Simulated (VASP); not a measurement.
Wanted: the native input for a VASP 6.6.1 run.

* Task: single point
* Functional: HSE06
* Potentials or basis: VASP PAW PBE potentials, release 64 (Sr_sv, O)
* Cutoff: 520 eV
* k mesh: 6 × 6 × 6
* Occupations: gaussian, width 0.01 eV
* Spin: non-collinear spin, zero start, spin-orbit coupling
* Starting moments: [[0.0, 0.0, 0.0], [0.0, 0.0, 0.0]] μB
* Dipole correction: no
* Grid for exact exchange (PRECFOCK): Normal
* Further INCAR settings: ALGO = Normal; EDIFF = 1e-06; NBANDS = 28
* Share of exact exchange: 0.25
* Screening parameter: 0.2079 1/Å

The system is SrO.

```
Sr O
1.0
     0.00000    2.56133    2.56133
     2.56133    0.00000    2.56133
     2.56133    2.56133    0.00000
Sr O
1 1
Direct
  0.00000 0.00000 0.00000
  0.50000 0.50000 0.50000
```

The input as run:

POSCAR

```
SrO
1.0
    0.0000000000      2.5613268558      2.5613268558
    2.5613268558      0.0000000000      2.5613268558
    2.5613268558      2.5613268558      0.0000000000
Sr O
1 1
Direct
    0.0000000000      0.0000000000      0.0000000000
    0.5000000000      0.5000000000      0.5000000000
```

INCAR.step1

```
ALGO = Normal ; EDIFF = 1E-5
ENCUT = 520 ; GGA = PE
GGA_COMPAT = F ; ISIF = 2
ISMEAR = 0 ; KPAR = 4
LASPH = T ; LORBIT = 11
LORBMOM = T ; LREAL = F
LSORBIT = T ; LWAVE = T
MAGMOM = 0 0 0 0 0 0 ; NBANDS = 28
NELM = 150 ; PREC = Accurate
SIGMA = 0.01
```

INCAR.step2

```
ALGO = Normal ; EDIFF = 1E-6
ENCUT = 520 ; GGA = PE
GGA_COMPAT = F ; HFSCREEN = 0.2079
ISIF = 2 ; ISMEAR = 0
ISTART = 1 ; KPAR = 4
LASPH = T ; LCHARG = T
LHFCALC = T ; LORBIT = 11
LORBMOM = T ; LREAL = F
LSORBIT = T ; LVHAR = T
LWAVE = F ; MAGMOM = 0 0 0 0 0 0
NBANDS = 28 ; NELM = 150
PREC = Accurate ; PRECFOCK = Normal
SIGMA = 0.01
```

KPOINTS

```
k-points
0
Gamma
  6 6 6
```

Potentials or basis: VASP PAW PBE potentials, release 64 (Sr_sv, O).

Run with:

```sh
$ cat potpaw_PBE.64/Sr_sv/POTCAR potpaw_PBE.64/O/POTCAR > POTCAR
$ cp INCAR.step1 INCAR
$ mpirun -np 4 vasp_ncl > vasp.out
$ cp INCAR.step2 INCAR
$ mpirun -np 4 vasp_ncl > vasp.out
```

It gave:

```json
{
  "Pressure": "2.3 GPa",
  "Net moment": "0.00 μB per cell",
  "Valence electrons inside the program's atomic spheres": "Sr 8.13; O 5.01"
}
```

Caveat: the PAW data sets were made with another functional, which shifts forces and pressure a little.

Run time: 50 min on 4 MPI ranks on Intel(R) Xeon(R) Platinum 8259CL CPU @ 2.50GHz (Skylake/Cascade Lake), on a shared host, peak memory 0.37 GiB a rank.
